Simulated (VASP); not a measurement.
# Te2Mo in VASP: a series of runs, part 2 of 2

VASP 6.6.1. The steps go on from the part before.

## Step 3: Single point, PBE+D3(BJ)

This run uses another cell than the first one, of 24.47 Å³/atom.

File INCAR:

```
ALGO = Normal
EDIFF = 1E-7
ENCUT = 520
GGA = PE
ISIF = 2
ISMEAR = 0
ISYM = 0
IVDW = 12
LASPH = T
LCHARG = F
LREAL = F
LWAVE = F
NBANDS = 49
NELM = 100
PREC = Accurate
SIGMA = 0.1
```

File KPOINTS:

```
Automatic mesh
0
Gamma
  2 2 2
  0.5 0.5 0.5
```

File POSCAR:

```
Te2Mo
1.0
    5.8175480520     -0.6972284694      0.1874012138
   -0.6834972542      5.2880496549      0.1664275124
    0.1955807524      0.2017968562      7.2854064375
Te Mo
6 3
Direct
    0.7518762495      0.7158338022      0.2923186613
    0.5573626608      0.6901548846      0.8529030237
    0.7599513847      0.2654959555      0.6522481391
    0.2251541213      0.3946791356      0.2412978514
    0.1270508301      1.0257825346      0.9180213495
    0.2318359602      0.8912326418      0.4864347845
    0.5117723670      0.0428307549      0.1332532196
    0.8218218198      0.3639562780      0.0237078952
    0.2145353997      0.3769715515      0.6192231652
```

Potentials or basis: VASP PAW PBE potentials, release 64 (Te, Mo_sv).

Started as:

```console
$ cat potpaw_PBE.64/Te/POTCAR potpaw_PBE.64/Mo_sv/POTCAR > POTCAR
$ mpirun -np 1 vasp_std > vasp.out
```

OUTCAR:

```text
EDIFF = 1E-7
   ENCUT = 520
   GGA = PE
   ISIF = 2
   ISMEAR = 0
   ISYM = 0
   IVDW = 12
   LASPH = T
   LREAL = F
   NELM = 100
   PREC = Accurate
 IVDW          = 12

 ion  position               nearest neighbor table
   1  0.752  0.716  0.292-   7 2.74   8 2.87   6 3.18   4 3.20   2 3.46   3 3.47   5 3.48   4 3.61
                             6 3.64
   2  0.557  0.690  0.853-   8 2.88   7 2.90   9 2.96   3 3.19   3 3.24   4 3.42   5 3.45   1 3.46
                             5 3.46   6 3.63
   3  0.760  0.265  0.652-   9 2.58   8 2.81   2 3.19   2 3.24   5 3.40   9 3.41   1 3.47   6 3.56

   4  0.225  0.395  0.241-   9 2.75   8 2.90   7 2.92   5 3.14   6 3.15   1 3.20   6 3.27   2 3.42
                             7 3.48   1 3.61
   5  0.127  0.026  0.918-   9 2.73   7 2.80   8 2.94   4 3.14   6 3.32   3 3.40   2 3.45   2 3.46
                             1 3.48   8 3.57
   6  0.232  0.891  0.486-   9 2.83   9 2.84   7 2.94   4 3.15   1 3.18   4 3.27   5 3.32   3 3.56
                             2 3.63   1 3.64
   7  0.512  0.043  0.133-   8 2.25   1 2.74   5 2.80   2 2.90   4 2.92   6 2.94   4 3.48
   8  0.822  0.364  0.024-   7 2.25   3 2.81   1 2.87   2 2.88   4 2.90   5 2.94   5 3.57
   9  0.215  0.377  0.619-   3 2.58   5 2.73   4 2.75   6 2.83   6 2.84   2 2.96   3 3.41

IMPORTANT INFORMATION: All symmetrisations will be switched off!
NOSYMM: (Re-)initialisation of all symmetry stuff for point group C_1.

----------------------------------------------------------------------------------------

                                     Primitive cell

  volume of cell :     220.2148

  direct lattice vectors                    reciprocal lattice vectors
     5.817548052 -0.697228469  0.187401214     0.174792965  0.022760070 -0.005322840
    -0.683497254  5.288049655  0.166427512     0.023238259  0.192296524 -0.005950223
     0.195580752  0.201796856  7.285406437    -0.005027022 -0.004978267  0.137533547

  length of vectors
     5.862176395  5.334635486  7.290824423     0.176348899  0.193786932  0.137715397

  position of ions in fractional coordinates (direct lattice)
[... 100 lines left out ...]
   IVDW    =    12    specifies the selected vdW correction
   LEPSILON=     F    determine dielectric tensor
   LRPA    =     F    only Hartree local field effects (RPA)
 non-spin polarized calculation
 Gauss-broadening in eV      SIGMA  =   0.10
  energy-cutoff  :      520.00
  volume of cell :      220.21
 maximum number of plane-waves:      5942
 NGX is ok and might be reduce to    48

 number of electron      77.9999999 magnetization

 Free energy of the ion-electron system (eV)
  ---------------------------------------------------
  ext. energy  EPLUGINS =         0.00000000
  ---------------------------------------------------
  free energy    TOTEN  =       -49.96275757 eV

  energy without entropy =      -49.95959661  energy(sigma->0) =      -49.96117709

 E-fermi :   8.8749     XC(G=0): -10.6514

 val. band max:        8.7267203609   @ k =  -0.2500   0.2500   0.2500
 cond. band min:       9.0229704583   @ k =   0.2500  -0.2500   0.2500
 fundamental gap:      0.2962500974
 Fermi energy:         8.8748679843

 k-point     1 :       0.2500    0.2500    0.2500
  band No.  band energies     occupation
      1     -52.1652      2.00000
      2     -52.0626      2.00000
      3     -51.7539      2.00000
      4     -27.0978      2.00000
      5     -26.2916      2.00000
      6     -26.2739      2.00000
[... 197 lines left out ...]
     48      11.3848      0.00000
     49      11.7649      0.00000

------------------------ aborting loop because EDIFF is reached ----------------------------------------

 Edisp (eV)   -5.56542

 E8    (eV) :    -2.5679

  FORCE on cell =-STRESS in cart. coord.  units (eV):
  Direction    XX          YY          ZZ          XY          YZ          ZX
  --------------------------------------------------------------------------------------
  -------------------------------------------------------------------------------------
  Total       0.17867     0.09478     0.07463     0.15668    -0.09132    -0.04232
  in kB       1.29990     0.68960     0.54297     1.13993    -0.66439    -0.30791
  external pressure =        0.84 kB  Pullay stress =        0.00 kB

 VOLUME and BASIS-vectors are now :
 -----------------------------------------------------------------------------
  energy-cutoff  :      520.00
  volume of cell :      220.21
      direct lattice vectors                 reciprocal lattice vectors
     5.817548052 -0.697228469  0.187401214     0.174792965  0.022760070 -0.005322840
    -0.683497254  5.288049655  0.166427512     0.023238259  0.192296524 -0.005950223
     0.195580752  0.201796856  7.285406437    -0.005027022 -0.004978267  0.137533547

 POSITION                                       TOTAL-FORCE (eV/Angst)
 -----------------------------------------------------------------------------------
      3.94198      3.32012      2.38970        -0.003763      0.009546      0.003784
      2.93758      3.43308      6.43306         0.013668     -0.014182      0.002655
      4.36716      1.00572      4.93849         0.020092      0.022324      0.011363
      1.08728      1.97879      1.86583         0.022631     -0.015030     -0.004560
      0.90105      0.23301      6.71626        -0.009329      0.004636      0.010049
      0.83470      4.64940      3.73565         0.014789      0.006824     -0.025774
      2.97405     -0.10344      1.07384        -0.145681     -0.126459      0.058932
      4.53686      1.35641      0.38730         0.119125      0.126122     -0.051543
      1.11152      1.96882      4.61424        -0.031531     -0.013781     -0.004906
 -----------------------------------------------------------------------------------
    total drift:                               -0.000638      0.000087      0.000892

  FREE ENERGIE OF THE ION-ELECTRON SYSTEM (eV)
  ---------------------------------------------------
  free  energy   TOTEN  =       -55.5281774647 eV

  energy  without entropy=      -55.5250164995  energy(sigma->0) =      -55.52659698
```

OSZICAR:

```text
N       E                     dE             d eps       ncg     rms          rms(c)
DAV:   1     0.614937232988E+03    0.61494E+03   -0.40490E+04   456   0.143E+03
DAV:   2    -0.101220228406E+02   -0.62506E+03   -0.60263E+03   461   0.341E+02
DAV:   3    -0.498726330514E+02   -0.39751E+02   -0.38197E+02   496   0.702E+01
DAV:   4    -0.512052311897E+02   -0.13326E+01   -0.13139E+01   488   0.123E+01
DAV:   5    -0.512457451620E+02   -0.40514E-01   -0.40423E-01   528   0.215E+00    0.239E+01
DAV:   6    -0.510380806449E+02    0.20766E+00   -0.75858E+00   472   0.115E+01    0.132E+01
DAV:   7    -0.514705336172E+02   -0.43245E+00   -0.14254E+01   504   0.154E+01    0.117E+01
DAV:   8    -0.501712673118E+02    0.12993E+01   -0.46107E+00   526   0.899E+00    0.431E+00
DAV:   9    -0.499821856399E+02    0.18908E+00   -0.77338E-01   488   0.466E+00    0.226E+00
DAV:  10    -0.499680098963E+02    0.14176E-01   -0.15367E-01   528   0.220E+00    0.139E+00
DAV:  11    -0.499645758400E+02    0.34341E-02   -0.35072E-02   504   0.113E+00    0.808E-01
DAV:  12    -0.499627280047E+02    0.18478E-02   -0.10923E-02   488   0.587E-01    0.296E-01
DAV:  13    -0.499627605333E+02   -0.32529E-04   -0.97394E-04   464   0.163E-01    0.102E-01
DAV:  14    -0.499627595889E+02    0.94445E-06   -0.10349E-04   504   0.471E-02    0.395E-02
DAV:  15    -0.499627585714E+02    0.10175E-05   -0.12291E-05   488   0.190E-02    0.135E-02
DAV:  16    -0.499627575958E+02    0.97561E-06   -0.34996E-06   464   0.871E-03    0.295E-03
DAV:  17    -0.499627575713E+02    0.24512E-07   -0.19179E-07   312   0.210E-03
   1 F= -.55528177E+02 E0= -.55526597E+02  d E =-.316097E-02
```

It took 38 s on 1 thread of AMD EPYC 9R45 (Zen 5), shared host; peak memory 0.29 GiB.

Results:

```
Free energy                : -55.5282 eV
Pressure                   : 0.1 GPa
Largest force              : 0.202 eV/Å
Band gap on the k mesh     : 0.30 eV (least direct gap 0.43 eV)
Dispersion energy per atom : -0.618 eV
```

Forces on the atoms (eV/Å):
```
Te  -0.004  0.010  0.004
Te   0.014 -0.014  0.003
Te   0.020  0.022  0.011
Te   0.023 -0.015 -0.005
Te  -0.009  0.005  0.010
Te   0.015  0.007 -0.026
Mo  -0.146 -0.126  0.059
Mo   0.119  0.126 -0.052
Mo  -0.032 -0.014 -0.005
```

Stress tensor (GPa, compression positive):
```
 0.13  0.11 -0.03
 0.11  0.07 -0.07
-0.03 -0.07  0.05
```

Caveat: the k points lie up to 0.61 Å⁻¹ apart; spin-orbit coupling is left out, which moves the levels of the heavy elements.

## Step 4: Relaxation of cell and atoms, PBE+D3(BJ)

This run uses another cell than the first one, of 30.22 Å³/atom.

File INCAR:

```
PREC = Accurate ; ENCUT = 600
EDIFF = 1E-7 ; ISMEAR = 0
SIGMA = 0.1 ; LREAL = F
LASPH = T ; NELM = 100
ALGO = Normal ; ISIF = 3
LWAVE = F ; LCHARG = F
GGA = PE ; IVDW = 12
IBRION = 2 ; NSW = 90
EDIFFG = -0.04 ; ISYM = 0
```

KPOINTS is that of step 3.

File POSCAR:

```
Te2Mo
1.0
    6.8103070000      0.1260440000      0.2101870000
    0.1260440000      6.1477340000     -0.4062010000
    0.2101870000     -0.4062010000      6.5322300000
Te Mo
6 3
Direct
    0.6712134583      0.9877997305      0.1883725458
    0.1929945194      0.9272883475      0.9831919881
    0.4714205211      0.3976145650      0.8752420833
    0.3113827965      0.6715695100      0.4465632220
    0.0196748212      0.2005879122      0.5623450156
    0.9414709328      0.4613737256      0.1014210858
    0.6874443742      0.8300814716      0.7688357349
    0.6890904363      0.4476968902      0.4541315807
    0.4194337383      0.0993950039      0.5344760193
```

Started as:

```console
$ cat potpaw_PBE.64/Te/POTCAR potpaw_PBE.64/Mo_sv/POTCAR > POTCAR
$ mpirun -np 1 vasp_std > vasp.out
```

It took 34 min on 1 thread of AMD EPYC 9R45 (Zen 5), shared host; peak memory 0.41 GiB.

It converged, with:

- Free energy: -55.6025 eV
- Relaxed volume: 23.85 Å³/atom
- Relaxed cell: a = 5.417 Å, b = 6.458 Å, c = 7.002 Å, α = 113.79°, β = 75.84°, γ = 103.70°
- Space group after relaxing (to 0.1 Å): P1 (No. 1)
- Energy gained by relaxing: 650.1 meV/atom
- Ionic steps: 45
- Pressure after relaxing: 0.0 GPa
- Largest force after relaxing: 0.036 eV/Å
- Band gap on the k mesh: 0.24 eV (least direct gap 0.39 eV)
- Dispersion energy per atom: -0.562 eV

Forces on the atoms (eV/Å):
```
Te   0.015 -0.032  0.003
Te   0.010  0.008  0.007
Te  -0.004  0.001 -0.015
Te  -0.014  0.011 -0.005
Te   0.001  0.004  0.009
Te  -0.023 -0.001  0.013
Mo   0.022 -0.010 -0.013
Mo  -0.020  0.012 -0.007
Mo   0.011  0.007  0.008
```

Stress tensor (GPa, compression positive):
```
 0.06  0.02  0.00
 0.02 -0.03 -0.01
 0.00 -0.01 -0.02
```

The path:
```csv
step,energy change (eV),largest force (eV/Å),pressure (GPa),volume (Å³)
1,0.0000,1.9239,-11.75,271.97
3,-2.0328,1.8258,-1.39,227.40
5,-2.0757,1.8669,0.97,221.75
7,-3.0798,2.6100,10.06,205.05
9,-3.7859,1.0837,0.59,219.59
11,-4.0980,0.8970,-1.58,226.16
13,-4.3990,0.8967,0.18,223.13
15,-4.8857,1.2678,1.26,220.53
17,-5.0555,0.8593,-1.01,224.47
19,-5.0831,1.2499,2.35,215.63
21,-5.3795,0.6630,0.00,219.59
23,-5.6580,0.4114,0.17,216.56
25,-5.7127,0.3370,-0.86,217.42
27,-5.7429,0.3548,0.61,213.80
29,-5.7658,0.2419,0.22,214.45
31,-5.7906,0.2302,-0.10,215.13
33,-5.8174,0.2621,0.04,214.91
35,-5.8292,0.1633,-0.43,215.41
37,-5.8364,0.1450,0.12,214.15
39,-5.8432,0.1136,0.09,214.18
41,-5.8489,0.0733,0.14,214.21
43,-5.8499,0.0617,-0.27,215.14
45,-5.8510,0.0356,0.00,214.64
```

Final structure:
```
CELL_PARAMETERS angstrom
5.32859 -0.66650 0.70871
-0.59215 6.29496 -1.31373
0.65660 -1.41153 6.82636
ATOMIC_POSITIONS crystal
Te 0.55957 0.07791 0.18959
Te 0.12983 0.90790 0.88770
Te 0.49685 0.46282 0.90406
Te 0.35932 0.59451 0.42352
Te 0.97779 0.13328 0.59058
Te 0.95514 0.52279 0.10587
Mo 0.64714 0.81072 0.75067
Mo 0.81030 0.45300 0.48540
Mo 0.46819 0.06048 0.57718
```

Levels at points of the mesh, in eV from the valence-band top:
| k point | band 35 | band 36 | band 37 | band 38 | band 39 | band 40 | band 41 | band 42 | band 43 | band 44 |
| --- | --- | --- | --- | --- | --- | --- | --- | --- | --- | --- |
| (0.25, 0.25, 0.25) | -1.31 | -1.08 | -0.81 | -0.46 | -0.28 | 0.24 | 0.55 | 0.74 | 0.98 | 1.50 |

Caveat: the volume moved by over 15 % at a fixed basis, so the end points are rough; spin-orbit coupling is left out, which moves the levels of the heavy elements.

## Step 5: The runs side by side

```csv
task,cell,cutoff (eV),gap on the mesh (eV),pressure (GPa),largest force (eV/Å)
single point,"a = 5.419, b = 6.457, c = 7.009 Å, angles 113.8, 75.8, 103.6°, 9 atoms, atomic positions A",520,0.24,-0.1,0.03
single point,"a = 5.862, b = 5.335, c = 7.291 Å, angles 86.8, 86.8, 104.1°, 9 atoms, atomic positions B",520,0.30,0.1,0.20
relaxation of cell and atoms,"relaxed from a = 6.815, b = 6.162, c = 6.548 Å, angles 97.3, 86.5, 87.9°, 9 atoms, atomic positions C",600,0.24,0.0,0.04
```

Alike in all rows: level PBE+D3(BJ); potentials or basis VASP PAW PBE potentials, release 64 (Te, Mo_sv); no spin polarisation; k mesh 2 × 2 × 2, shifted; smearing gaussian 0.1 eV.

Caveats: some runs use coarse meshes; spin-orbit coupling is left out, which moves the levels of the heavy elements; the volume moved by over 15 % at a fixed basis, so the end points are rough (at least some runs).

Total energies depend on the potentials used, so only differences within one code and one set of settings carry meaning.
